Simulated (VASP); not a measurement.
# B31N32 (a cell with a defect) in VASP: single point with PBEsol

Aim: the single point of B31N32 (a cell with a defect) with PBEsol.

All numbers are computed with VASP 6.6.1; they aren't measurements. Logs are shortened: lines on timing, memory, paths and dates and some standing lists are left out, and cuts for length are marked.

## Step 1: The cell of the first run

The cell holds a defect, 63 atoms: a = 7.212 Å, b = 7.212 Å, c = 7.212 Å, α = 90.00°, β = 90.00°, γ = 90.00°.

## Step 2: Single point, PBEsol

INCAR

```
SYSTEM = B31N32
ALGO     = Normal         ! electronic algorithm
EDIFF    = 1E-6           ! SCF threshold, eV
ENCUT    = 520            ! plane-wave cutoff, eV
GGA      = PS             ! functional
GGA_COMPAT= .FALSE.      
ISIF     = 2              ! what is computed and relaxed
ISMEAR   = -1             ! smearing method
ISYM     = 0            
LASPH    = .TRUE.         ! aspherical terms in the spheres
LCHARG   = .FALSE.        ! write CHGCAR
LREAL    = Auto         
LWAVE    = .FALSE.        ! write WAVECAR
NBANDS   = 164            ! bands
NELECT   = 252.0        
NELM     = 120            ! most SCF steps
PREC     = Accurate       ! precision mode
SIGMA    = 0.05           ! smearing width, eV
```

KPOINTS

```
Automatic mesh
0
Gamma
  1 1 1
  0.25 0.25 0.25
```

POSCAR

```
B31N32
1.0
    7.2115910000      0.0000000000      0.0000000000
    0.0000000000      7.2115910000      0.0000000000
    0.0000000000      0.0000000000      7.2115910000
B N
31 32
Direct
    0.0000540000      0.0007970000      0.0000530000
    0.9996510000      0.0003900000      0.5028070000
    0.9995960000      0.5018920000      0.9991010000
    0.9993580000      0.5002040000      0.5001000000
    0.5011620000      0.0003540000      0.9991170000
    0.4994590000      0.0000900000      0.5000910000
    0.4995520000      0.5003080000      0.0004660000
    0.2500500000      0.2508070000      0.9996170000
    0.2527380000      0.2534740000      0.4987460000
    0.2494800000      0.7511630000      0.9996730000
    0.2526680000      0.7472060000      0.5026180000
    0.7504260000      0.2502150000      0.9996570000
    0.7464630000      0.2533860000      0.5025660000
    0.7497810000      0.7505210000      0.0000430000
    0.7464860000      0.7472200000      0.5016740000
    0.2499090000      0.0011680000      0.2501410000
    0.2503530000      0.0006480000      0.7492120000
    0.2500260000      0.4992280000      0.2498150000
    0.2528590000      0.5040100000      0.7493800000
    0.7491530000      0.9992320000      0.2505330000
    0.7502800000      0.0002220000      0.7501090000
    0.7478410000      0.5021040000      0.2514390000
    0.7475820000      0.5013910000      0.7499920000
    0.0004290000      0.2506290000      0.2501400000
    0.9998980000      0.2511000000      0.7492110000
    0.9984790000      0.7498870000      0.2505400000
    0.9994730000      0.7510170000      0.7501210000
    0.4984940000      0.2507790000      0.2498180000
    0.5032650000      0.2536000000      0.7493610000
    0.5014310000      0.7485570000      0.2514630000
    0.5006360000      0.7483480000      0.7500360000
    0.1250730000      0.1258310000      0.1245620000
    0.1257810000      0.1265380000      0.6252380000
    0.1222540000      0.6271720000      0.1230070000
    0.1250340000      0.6257390000      0.6251520000
    0.6264320000      0.1229970000      0.1229960000
    0.6249890000      0.1257880000      0.6251510000
    0.6247380000      0.6254880000      0.1251380000
    0.6332550000      0.6340250000      0.6409080000
    0.3746240000      0.3753800000      0.1242710000
    0.3681470000      0.3688880000      0.6367600000
    0.3728320000      0.8777040000      0.1232370000
    0.3756260000      0.8749850000      0.6249330000
    0.8769480000      0.3735930000      0.1232540000
    0.8742130000      0.3763860000      0.6249310000
    0.8748070000      0.8755560000      0.1251820000
    0.8758900000      0.8766290000      0.6257260000
    0.3754350000      0.1257480000      0.3751520000
    0.3740310000      0.1254090000      0.8754160000
    0.3601160000      0.6366050000      0.3592390000
    0.3746600000      0.6263710000      0.8768520000
    0.8760390000      0.1241040000      0.3729410000
    0.8758500000      0.1256990000      0.8746150000
    0.8737850000      0.6248580000      0.3760470000
    0.8765250000      0.6266100000      0.8772570000
    0.1250080000      0.3761850000      0.3751520000
    0.1246520000      0.3747840000      0.8754190000
    0.1233250000      0.8768110000      0.3729280000
    0.1249540000      0.8765920000      0.8746150000
    0.6358030000      0.3608630000      0.3592600000
    0.6256250000      0.3754200000      0.8768370000
    0.6241300000      0.8745370000      0.3760310000
    0.6258600000      0.8772780000      0.8772570000
```

Potentials or basis: VASP PAW PBE potentials, release 64 (B, N).

Started as:

```bash
cat potpaw_PBE.64/B/POTCAR potpaw_PBE.64/N/POTCAR > POTCAR
mpirun -np 1 vasp_std > vasp.out
```

OUTCAR:

```text
SYSTEM = B31N32
   EDIFF = 1E-6
   ENCUT = 520
   GGA = PS
   ISIF = 2
   ISMEAR = -1
   ISYM = 0
   LASPH = .TRUE.
   LREAL = Auto
   NELECT = 252.0
   NELM = 120
   PREC = Accurate

 ion  position               nearest neighbor table
   1  0.000  0.001  0.000-  59 1.56  53 1.56  32 1.56  46 1.56
   2  1.000  0.000  0.503-  47 1.54  33 1.56  58 1.57  52 1.57
   3  1.000  0.502  0.999-  55 1.54  34 1.55  44 1.56  57 1.56
   4  0.999  0.500  0.500-  45 1.56  54 1.56  56 1.56  35 1.57
   5  0.501  0.000  0.999-  63 1.54  36 1.55  42 1.56  49 1.57
   6  0.499  0.000  0.500-  43 1.56  62 1.56  48 1.56  37 1.57
[... 43 lines left out ...]
  50  0.360  0.637  0.359-  18 1.49  30 1.51  11 1.52
  51  0.375  0.626  0.877-  19 1.55  10 1.55   7 1.56  31 1.56
  52  0.876  0.124  0.373-  24 1.56  20 1.56   2 1.57  13 1.62
  53  0.876  0.126  0.875-   1 1.56  25 1.56  12 1.56  21 1.56
  54  0.874  0.625  0.376-  22 1.55   4 1.56  26 1.56  15 1.56
  55  0.877  0.627  0.877-   3 1.54  14 1.56  27 1.56  23 1.59
  56  0.125  0.376  0.375-  18 1.55   9 1.56   4 1.56  24 1.56
  57  0.125  0.375  0.875-   8 1.56  25 1.56   3 1.56  19 1.60
  58  0.123  0.877  0.373-  16 1.56  26 1.56   2 1.57  11 1.62
  59  0.125  0.877  0.875-   1 1.56  17 1.56  10 1.56  27 1.56
  60  0.636  0.361  0.359-  28 1.49  22 1.51  13 1.52
  61  0.626  0.375  0.877-  29 1.55  12 1.55   7 1.56  23 1.56
  62  0.624  0.875  0.376-  30 1.55   6 1.56  20 1.56  15 1.56
  63  0.626  0.877  0.877-   5 1.54  14 1.56  21 1.56  31 1.59

IMPORTANT INFORMATION: All symmetrisations will be switched off!
NOSYMM: (Re-)initialisation of all symmetry stuff for point group C_1.

----------------------------------------------------------------------------------------

                                     Primitive cell

  volume of cell :     375.0535

  direct lattice vectors                    reciprocal lattice vectors
     7.211591000  0.000000000  0.000000000     0.138665656  0.000000000  0.000000000
     0.000000000  7.211591000  0.000000000     0.000000000  0.138665656  0.000000000
     0.000000000  0.000000000  7.211591000     0.000000000  0.000000000  0.138665656

  length of vectors
     7.211591000  7.211591000  7.211591000     0.138665656  0.138665656  0.138665656

  position of ions in fractional coordinates (direct lattice)
     0.000054000  0.000797000  0.000053000
     0.999651000  0.000390000  0.502807000
     0.999596000  0.501892000  0.999101000
     0.999358000  0.500204000  0.500100000
     0.501162000  0.000354000  0.999117000
     0.499459000  0.000090000  0.500091000
[... 55 lines left out ...]
     0.624130000  0.874537000  0.376031000
[... 123 lines left out ...]
   NFREE  =      0    steps in history (QN), initial steepest desc. (CG)
   ISIF   =      2    stress and relaxation
   ISYM   =      0    0-nonsym 1-usesym 2-fastsym
   POTIM  = 0.5000    time-step for ionic-motion
   TEBEG  =    0.0;   TEEND  =   0.0 temperature during run
   PSTRESS=    0.0 pullay stress
   NELECT =     252.0000    total number of electrons
   NUPDOWN=      -1.0000    fix difference up-down
   EMIN   =  10.00;   EMAX   =-10.00  energy-range for DOS
   EFERMI =   0.00;   METHOD = LEGACY
   ISMEAR =    -1;   SIGMA  =   0.05  broadening in eV -4-tet -1-fermi 0-gaus
   EFERMI_NEDOS =   21; number of points for ismear=-14 and -15
   IALGO  =     38    algorithm
   IMIX   =      4    mixing-type and parameters
     AMIX     =   0.40;   BMIX     =  1.00
     AMIX_MAG =   1.60;   BMIX_MAG =  1.00
  volume/ion in A,a.u.               =       5.95        40.17
  Fermi-wavevector in a.u.,A,eV,Ry     =   1.433873  2.709626 27.973454  2.055991
  Thomas-Fermi vector in A             =   2.553343
   LORBIT       =      0    0 simple, 1 ext, 2 COOP (PROOUT), +10 PAW based schemes
   GGA     = PS    functional components
   LHFCALC =     F    Hartree Fock is set to
   AEXX    =    0.0000 exact exchange contribution
   IVDW    =     0    specifies the selected vdW correction
   LEPSILON=     F    determine dielectric tensor
   LRPA    =     F    only Hartree local field effects (RPA)
 non-spin polarized calculation
  energy-cutoff  :      520.00
  volume of cell :      375.05
 maximum number of plane-waves:     10107
 NGX is ok and might be reduce to    54

 number of electron     252.0000059 magnetization

 Free energy of the ion-electron system (eV)
  ---------------------------------------------------
  ext. energy  EPLUGINS =         0.00000000
  ---------------------------------------------------
  free energy    TOTEN  =      -579.08886936 eV

  energy without entropy =     -579.07986049  energy(sigma->0) =     -579.08436493

 E-fermi :   7.2877     XC(G=0): -12.9451

 val. band max:        7.0621135229   @ k =   0.2500  -0.2500   0.2500
 cond. band min:       7.5127737468   @ k =  -0.2500  -0.2500   0.2500
 fundamental gap:      0.4506602239
 Fermi energy:         7.2876867031

 k-point     1 :       0.2500    0.2500    0.2500
  band No.  band energies     occupation
      1     -12.7274      2.00000
      2     -11.7759      2.00000
      3     -11.7615      2.00000
      4     -11.6373      2.00000
      5     -10.8252      2.00000
      6     -10.8204      2.00000
[... 553 lines left out ...]
    137      15.4822      0.00000
    138      15.5133      0.00000
 [bands above 138 left out]

------------------------ aborting loop because EDIFF is reached ----------------------------------------

  FORCE on cell =-STRESS in cart. coord.  units (eV):
  Direction    XX          YY          ZZ          XY          YZ          ZX
  --------------------------------------------------------------------------------------
  -------------------------------------------------------------------------------------
  Total       -8.6008383     -8.5955863     -6.9192758     -0.7726904      0.8442943      0.8375593
  in kB      -36.7416032    -36.7191671    -29.5581984     -3.3008274      3.6067096      3.5779385
  external PRESSURE =     -34.3396562 kB  Pullay stress =       0.0000000 kB

 VOLUME and BASIS-vectors are now :
 -----------------------------------------------------------------------------
  energy-cutoff  :      520.00
  volume of cell :      375.05
      direct lattice vectors                 reciprocal lattice vectors
     7.211591000  0.000000000  0.000000000     0.138665656  0.000000000  0.000000000
     0.000000000  7.211591000  0.000000000     0.000000000  0.138665656  0.000000000
     0.000000000  0.000000000  7.211591000     0.000000000  0.000000000  0.138665656

 POSITION                                       TOTAL-FORCE (eV/Angst)
 -----------------------------------------------------------------------------------
      0.00039      0.00575      0.00038         0.022111      0.020634      0.013390
      7.20907      0.00281      3.62604         0.156970      0.161644     -0.714681
      7.20868      3.61944      7.20511         0.124563     -0.411140      0.124553
      7.20696      3.60727      3.60652         0.088751      0.062090      0.028359
      3.61418      0.00255      7.20522        -0.416324      0.123966      0.120887
      3.60189      0.00065      3.60645         0.062500      0.091692      0.029632
[... 55 lines left out ...]
      4.50097      6.30680      2.71178        -0.009299     -0.041176      0.052520
      4.51345      6.32657      6.32642         0.334008     -0.126930     -0.226896
 -----------------------------------------------------------------------------------
    total drift:                               -0.000284     -0.001819      0.000048

  FREE ENERGIE OF THE ION-ELECTRON SYSTEM (eV)
  ---------------------------------------------------
  free  energy   TOTEN  =      -579.0888693642 eV

  energy  without entropy=     -579.0798604886  energy(sigma->0) =     -579.08436493
```

It took 10 min on 1 thread of Intel Xeon 8481C, shared host; peak memory 0.49 GiB.

Results:

```
Free energy   : -579.0889 eV
Largest force : 1.002 eV/Å
```

Forces on the atoms (eV/Å):
```
B    0.022  0.021  0.013
B    0.157  0.162 -0.715
B    0.125 -0.411  0.125
B    0.089  0.062  0.028
B   -0.416  0.124  0.121
B    0.062  0.092  0.030
B    0.024  0.022  0.071
B    0.023  0.023 -0.035
B    0.212  0.215  0.033
B    0.007  0.054  0.071
B   -0.116  0.117 -0.411
B    0.051  0.012  0.071
B    0.115 -0.111 -0.400
B    0.006  0.008  0.223
B   -0.028 -0.026 -0.289
B   -0.027 -0.026  0.014
B    0.102  0.091  0.045
B    0.024 -0.167  0.052
B    0.005 -0.212 -0.167
B    0.133  0.086  0.028
B   -0.060  0.213 -0.030
B   -0.035 -0.229  0.002
B    0.132 -0.671  0.068
B   -0.028 -0.019  0.015
B    0.088  0.105  0.043
B    0.086  0.134  0.027
B    0.213 -0.056 -0.031
B   -0.173  0.021  0.051
B   -0.209  0.007 -0.164
B   -0.241 -0.029 -0.003
B   -0.670  0.131  0.062
N   -0.018 -0.022  0.030
N   -0.292 -0.293  0.180
N    0.025  0.050  0.002
N   -0.089 -0.029  0.047
N    0.051  0.027  0.005
N   -0.026 -0.095  0.044
N    0.016  0.010 -0.083
N    0.516  0.516 -0.686
N   -0.025 -0.028 -0.008
N   -0.471 -0.470 -0.099
N    0.188 -0.050  0.009
N    0.032 -0.040  0.043
N   -0.048  0.181  0.005
N   -0.035  0.029  0.040
N   -0.031 -0.032 -0.062
N   -0.118 -0.118  0.373
N   -0.065 -0.046 -0.017
N    0.065 -0.172  0.043
N    0.361  0.403  0.513
N    0.114  0.024 -0.065
N   -0.005 -0.044  0.314
N   -0.076 -0.083 -0.006
N   -0.040 -0.009  0.048
N   -0.127  0.332 -0.229
N   -0.044 -0.068 -0.015
N   -0.171  0.064  0.041
N   -0.037 -0.010  0.317
N   -0.082 -0.076 -0.006
N    0.412  0.363  0.510
N    0.023  0.112 -0.063
N   -0.009 -0.041  0.053
N    0.334 -0.127 -0.227
```

Caveat: the cell carries a net charge on a neutralising background, which shifts energy and pressure; the cell is charged against a uniform background, so pressure and absolute levels hang on convention; the PAW data sets were made with another functional, which shifts forces and pressure a little.
